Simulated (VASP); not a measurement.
Wanted: the native input for a VASP 6.6.1 run.

```
Task                   : single point
Functional             : PBEsol
Dispersion             : D4
Potentials or basis    : VASP PAW PBE potentials, release 64 (S, W_sv)
Cutoff                 : 400 eV
k mesh                 : 12 × 12 × 1
Occupations            : gaussian, width 0.04 eV
Spin                   : no spin polarisation
Dipole correction      : yes
Further INCAR settings : ALGO = Normal; EDIFF = 1e-06; NBANDS = 20; NELMDL = -8
```

The structure of WS2 (w_h.pb) lies in POSCAR:

```
WS2
1.0
    1.5891555734      2.7524981942      0.0000000000
   -3.1783111468      0.0000000000      0.0000000000
    0.0000000000      0.0000000000     25.1312758847
S W
2 1
Direct
    0.6666666667      0.3333333333      0.5473738508
    0.6666666667      0.3333333333      0.6743854677
    0.3333333333      0.6666666667      0.6134639177
```

One way to write it, as run:

INCAR

```
SYSTEM = WS2
PREC = Accurate
ENCUT = 400
EDIFF = 1E-6
ISMEAR = 0
SIGMA = 0.04
LREAL = .FALSE.
LASPH = .TRUE.
NELM = 120
ALGO = Normal
ISIF = 2
LWAVE = .FALSE.
LCHARG = .FALSE.
LDIPOL = .TRUE.
IDIPOL = 3
DIPOL = 0.5 0.5 0.612
GGA = PS
IVDW = 13
NBANDS = 20
GGA_COMPAT = .FALSE.
NELMDL = -8
```

KPOINTS

```
Automatic mesh
0
G
  12 12 1
  0 0 0
```

Potentials or basis: VASP PAW PBE potentials, release 64 (S, W_sv).

Run with:

```console
$ cat potpaw_PBE.64/S/POTCAR potpaw_PBE.64/W_sv/POTCAR > POTCAR
$ mpirun -np 1 vasp_std > vasp.out
```

Results of the run:

```
Largest force              : 1.942 eV/Å
Band gap on the k mesh     : 1.89 eV, indirect (least direct gap 1.89 eV)
Dispersion energy per atom : -0.169 eV
```

Caveat: the PAW data sets were made with another functional, which shifts forces and pressure a little; spin-orbit coupling is left out, which moves the levels of the heavy elements.

Wall time 95 s on 1 thread of Intel Xeon 6975P-C, with other jobs on the host, peak memory 0.32 GiB.
